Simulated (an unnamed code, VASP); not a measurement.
# BiTe: VASP beside the unnamed code

POSCAR

```
BiTe
1.0
    0.0000000000      3.5483423316      3.5483423316
    3.5483423316      0.0000000000      3.5483423316
    3.5483423316      3.5483423316      0.0000000000
Bi Te
1 1
Direct
    0.0000000000      0.0000000000      0.0000000000
    0.2500000000      0.2500000000      0.2500000000
```

Contents of INCAR.step1:

```
SYSTEM = BiTe
PREC = Accurate
ENCUT = 520
ISMEAR = 0
SIGMA = 0.05
LREAL = .FALSE.
LASPH = .TRUE.
NELM = 60
NBANDS = 18
GGA = PE
ALGO = Normal
EDIFF = 1E-4
LWAVE = .TRUE.
LCHARG = .FALSE.
```

INCAR.step2

```
SYSTEM = BiTe
PREC = Accurate
ENCUT = 520
EDIFF = 1E-6
ISMEAR = 0
SIGMA = 0.05
LREAL = .FALSE.
LASPH = .TRUE.
NELM = 60
ALGO = Normal
ISIF = 2
LWAVE = .FALSE.
LCHARG = .FALSE.
METAGGA = R2SCAN
LMIXTAU = .TRUE.
NBANDS = 18
ISTART = 1
```

The input KPOINTS:

```
regular mesh
0
G
  8 8 8
  0 0 0
```

Input for the unnamed code:

```yaml
crystal:
  lattice:
    - [0.0, 3.5483423316, 3.5483423316]
    - [3.5483423316, 0.0, 3.5483423316]
    - [3.5483423316, 3.5483423316, 0.0]
  atoms:
    - { symbol: Bi, position: [0.0, 0.0, 0.0] }
    - { symbol: Te, position: [0.25, 0.25, 0.25] }
basis:
  ecutwfc: 500
  ecutrho_ratio: 4
kpoints:
  mp_grid: { grid: [8, 8, 8] }
hamiltonian:
  xc: r2scan
scf:
  occupations: { method: gaussian, width: 0.05 }
output:
  forces: true
  stress: true
  eigenvalues: true
```

Alike in both runs: task single point; functional r2SCAN; k mesh 8 × 8 × 8; occupations gaussian, width 0.05 eV; no spin polarisation.

|  | VASP | unnamed code |
| --- | --- | --- |
| version | VASP 6.6.1 | unnamed code |
| potentials or method | VASP PAW PBE potentials, release 64 (Bi_d, Te) | scalar-relativistic, plane waves, PAW |
| plane-wave cutoff (eV) | 520 | 500 |
| valence electrons in the cell | 21 | 31 |

The unnamed code gave:

- gap on the k mesh at the Fermi level (eV): none
- pressure (GPa): 1.4

Which values does VASP return?

gap on the k mesh at the Fermi level (eV): none; pressure (GPa): 1.3.

VASP's potentials were made for PBE, not for r2SCAN. A gap of «none» marks a metal or a gap that the smearing closes. VASP's potentials hold 21 valence electrons a cell and the unnamed code's 31, so a difference there can come from the potentials and not from the codes.

Neither program's run includes spin-orbit coupling.

Run times:

|  | VASP | unnamed code |
| --- | --- | --- |
| wall time | not given | 6.3 s |
| run on | 1 core | 2 threads |
| processor | Intel Xeon Platinum 8488C (Sapphire Rapids) | Arm Neoverse V1 |
| launch command | `mpirun -np 1 vasp_std > vasp.out` | `dft run input.yaml --threads 2 --pin off --max-ram 2662MiB --backend cpu --events-out ev --progress --plain --runs-dir out` |

Each run was timed once on a shared host, so it is rough. A run may also have computed things that aren't shown. The unnamed code was a development build.
